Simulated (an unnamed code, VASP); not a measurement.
# Two plane-wave programs on Ge

The input INCAR:

```
PREC = Accurate
ENCUT = 520
EDIFF = 1E-7
ISMEAR = 0
SIGMA = 0.15
LREAL = False
LASPH = True
NELM = 60
ALGO = Fast
ISIF = 2
LWAVE = False
LCHARG = False
GGA = PS
NBANDS = 13
```

KPOINTS

```
regular mesh
0
Gamma
  24 24 22
```

The input POSCAR:

```
Ge
1.0
    1.3826056148     -2.4061236855      0.0000000000
    1.3826056148      2.4061236855      0.0000000000
    0.0000000000      0.0000000000      2.6427277819
Ge
1
Direct
    0.5000000000      0.5000000000      0.0000000000
```

Input for the unnamed code:

```yaml
crystal:
  lattice:
    - [1.3826056148, -2.4061236855, 0.0]
    - [1.3826056148, 2.4061236855, 0.0]
    - [0.0, 0.0, 2.6427277819]
  atoms:
    - { symbol: Ge, position: [0.5, 0.5, 0.0] }
basis:
  ecutwfc: 420
kpoints:
  mp_grid: { grid: [24, 24, 22] }
hamiltonian:
  xc: pbesol
scf:
  occupations: { method: gaussian, width: 0.15 }
output:
  forces: true
  stress: true
  eigenvalues: true
```

Change from the starting cell: strain -0.0450 x Voigt [0, 1, 0, 0, 0, 0], atoms carried along.

Alike in both runs: task single point; functional PBEsol; k mesh 24 × 24 × 22; occupations gaussian, width 0.15 eV; no spin polarisation.

```csv
,VASP,unnamed code
version,VASP 6.6.1,unnamed code
potentials or method,"VASP PAW PBE potentials, release 64 (Ge_d)","scalar-relativistic, plane waves, PAW"
plane-wave cutoff (eV),520,420
valence electrons in the cell,14,14
```

|  | VASP | unnamed code | unnamed code less VASP |
| --- | --- | --- | --- |
| gap on the k mesh at the Fermi level (eV) | none | none | - |
| pressure (GPa) | 4.0 | 3.9 | -0.15 |
| traceless stress, the component that is largest in VASP (GPa) | -3.56 | -3.52 | +0.046 |

VASP's potentials were made for PBE, not for PBEsol. A gap of «none» marks a metal or a gap that the smearing closes.

How long it took:

- unnamed code: 25 s of wall time on 1 thread of an Arm Neoverse V2, started by `dft run input.yaml --threads 1 --pin off --max-ram 2560MiB --backend cpu --events-out ev --progress --plain --runs-dir out`.

Each run was timed once on a host shared with other jobs, which can slow it. A run may also have computed things that aren't shown. The unnamed code was a development build.
